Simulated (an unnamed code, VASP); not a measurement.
This is a calculation of MnO for VASP 6.6.1.

File POSCAR:

```
MnO
1.0
    0.0000000000      2.2386359976      2.2386359976
    2.2386359976      0.0000000000      2.2386359976
    2.2386359976      2.2386359976      0.0000000000
Mn O
1 1
Direct
    0.0000000000      0.0000000000      0.0000000000
    0.5000000000      0.5000000000      0.5000000000
```

INCAR.step1

```
SYSTEM = MnO
ALGO = Normal
EDIFF = 1E-5
ENCUT = 520
GGA = PE
ISIF = 2
ISMEAR = -1
ISPIN = 2
KPAR = 4
LASPH = .True.
LCHARG = .False.
LMAXMIX = 4
LORBIT = 11
LREAL = .False.
LWAVE = .True.
MAGMOM = 4 0
NBANDS = 20
NELM = 150
PREC = Accurate
SIGMA = 0.05
```

INCAR.step2

```
SYSTEM = MnO
AEXX = 0.25
ALGO = Normal
EDIFF = 1E-6
ENCUT = 520
GGA = PE
ISIF = 2
ISMEAR = -1
ISPIN = 2
ISTART = 1
KPAR = 4
LASPH = .True.
LCHARG = .False.
LHFCALC = .True.
LMAXMIX = 4
LORBIT = 11
LREAL = .False.
LWAVE = .False.
MAGMOM = 4 0
NBANDS = 20
NELM = 150
PREC = Accurate
PRECFOCK = Normal
SIGMA = 0.05
```

KPOINTS

```
k-points
0
Gamma
  6 6 6
  0 0 0
```

Potentials or basis: VASP PAW PBE potentials, release 64 (Mn_pv, O).

Command:

```console
$ cat potpaw_PBE.64/Mn_pv/POTCAR potpaw_PBE.64/O/POTCAR > POTCAR
$ cp INCAR.step1 INCAR
$ mpirun -np 4 vasp_std > vasp.out
$ cp INCAR.step2 INCAR
$ mpirun -np 4 vasp_std > vasp.out
```

Set up the same calculation for the unnamed code. Potentials there: unnamed-code PAW.

As run (the cutoff follows the program's own potentials):

input

```
crystal:
  lattice:
    - [0.0, 2.2386359976, 2.2386359976]
    - [2.2386359976, 0.0, 2.2386359976]
    - [2.2386359976, 2.2386359976, 0.0]
  atoms:
    - { symbol: Mn, position: [0.0, 0.0, 0.0], spin: 4.0 }
    - { symbol: O, position: [0.5, 0.5, 0.5] }
hamiltonian:
  xc: pbe0
  pseudopotentials: { kind: paw }
magnetization:
  spin_polarized: true
kpoints:
  mp_grid: { grid: [6, 6, 6] }
scf:
  occupations: { method: fermi_dirac, width: 0.05 }
output:
  forces: true
  stress: true
  eigenvalues: true
```

Both were run:

|  | VASP | unnamed code | unnamed code less VASP |
| --- | --- | --- | --- |
| gap on the k mesh at the Fermi level (eV) | 1.94 | 1.92 | -0.025 |
| least direct gap on the mesh (eV) | 4.61 | 4.59 | -0.019 |
| pressure (GPa) | -1.9 | -2.3 | -0.43 |
| net moment per atom (μB) | 2.50 | 2.50 | +0.001 |
| size of the moment on the site where the two differ most (μB) | 4.59 | 4.32 | -0.268 |

Site moments also hang on the region over which each program counts them. With one functional, cell and mesh, what is left measures potentials, basis and numerics. VASP's potentials hold 19 valence electrons a cell and the unnamed code's 21, so a difference there can come from the potentials and not from the codes.

Noted on the unnamed code's run: the magnetic or orbital state may not be the lowest.

Run times:

|  | VASP | unnamed code |
| --- | --- | --- |
| wall time | not given | 28 s |
| run on | 4 cores (one MPI rank each) | 2 threads |
| processor | virtual AMD Turin | AMD EPYC 7R13 (Zen 3) |
| GPUs | none | 1 NVIDIA H100 GPU |
| launch command | `mpirun -np 4 vasp_std > vasp.out` | not recorded |

Each run was timed once on a host shared with other jobs, which can slow it. A run may also have computed things that aren't shown. The unnamed code was a development build.
